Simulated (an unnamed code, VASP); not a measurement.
In3Sb in VASP and in the unnamed code

```
In Sb
1.0
     5.01627    0.00000    0.00000
     0.00000    5.01627    0.00000
     0.00000    0.00000    5.01627
In Sb
3 1
Direct
  0.50000 0.50000 0.00000
  0.50000 0.00000 0.50000
  0.00000 0.50000 0.50000
  0.00000 0.00000 0.00000
```

Alike in both runs: task single point; functional PBEsol; k mesh 10 × 10 × 10; occupations gaussian, width 0.1 eV; no spin polarisation.

|  | VASP | unnamed code |
| --- | --- | --- |
| version | VASP 6.6.1 | unnamed code |
| potentials or method | VASP PAW PBE potentials, release 64 (In_d, Sb) | scalar-relativistic, plane waves, PAW |
| plane-wave cutoff (eV) | 520 | 420 |
| valence electrons in the cell | 44 | 54 |

|  | VASP | unnamed code | unnamed code less VASP |
| --- | --- | --- | --- |
| gap on the k mesh at the Fermi level (eV) | none | none | - |
| pressure (GPa) | -5.3 | -5.2 | +0.03 |

VASP's potentials were made for PBE, not for PBEsol. A gap of «none» marks a metal or a gap that the smearing closes. With one functional, cell and mesh, what is left measures potentials, basis and numerics. VASP's potentials hold 44 valence electrons a cell and the unnamed code's 54, so a difference there can come from the potentials and not from the codes.

Neither program's run includes spin-orbit coupling.

Time and hardware:

- unnamed code: 18 s of wall time on 1 thread (processor not recorded), started by `dft run input.yaml --threads 1 --pin off --max-ram 1331MiB --backend cpu --events-out ev --progress --plain --runs-dir out`.

Each time is that of a single run on a shared host, so it is rough. A time includes anything else that the run computed. The unnamed code was a development build. These times show the scale of the cost.
